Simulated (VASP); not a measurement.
Set up this calculation in VASP 6.6.1, as the native input.

```
Task                   : single point
Functional             : LDA
Potentials or basis    : VASP PAW LDA potentials, release 64 (Ba_sv, Sr_sv)
Cutoff                 : 500 eV
k mesh                 : 3 × 3 × 3
Occupations            : fermi-dirac, width 0.1 eV
Spin                   : no spin polarisation
Dipole correction      : no
Further INCAR settings : ALGO = Normal; EDIFF = 1e-06; NBANDS = 28
```

The structure of BaSr3 lies in POSCAR:

```
BaSr3
1.0
    0.0000000000      4.8750300000      4.8750300000
    4.8750300000      0.0000000000      4.8750300000
    4.8750300000      4.8750300000      0.0000000000
Ba Sr
1 3
Direct
    0.0000000000      0.0000000000      0.0000000000
    0.2500000000      0.2500000000      0.2500000000
    0.7500000000      0.7500000000      0.7500000000
    0.5000000000      0.5000000000      0.5000000000
```

One way to write it, as run:

INCAR

```
SYSTEM = BaSr3
PREC = Accurate
ENCUT = 500
EDIFF = 1E-6
ISMEAR = -1
SIGMA = 0.1
LREAL = .FALSE.
LASPH = .TRUE.
NELM = 120
ALGO = Normal
ISIF = 2
LWAVE = .FALSE.
LCHARG = .TRUE.
GGA = CA
LELF = .TRUE.
LVHAR = .TRUE.
NBANDS = 28
GGA_COMPAT = .FALSE.
```

KPOINTS

```
regular mesh
0
G
  3 3 3
  0 0 0
```

Potentials or basis: VASP PAW LDA potentials, release 64 (Ba_sv, Sr_sv).

The run is started by

```sh
$ cat potpaw_LDA.64/Ba_sv/POTCAR potpaw_LDA.64/Sr_sv/POTCAR > POTCAR
$ mpirun -np 1 vasp_std > vasp.out
```

Results of the run:

The pressure is -1.7 GPa and the band gap on the k mesh is zero (filled and empty bands touch).

Caveat: the k points lie up to 0.37 Å⁻¹ apart; spin-orbit coupling is left out, which moves the levels of the heavy elements.

It took 21 s on 1 thread of Intel Xeon 8481C (shared host), peak memory 0.27 GiB.
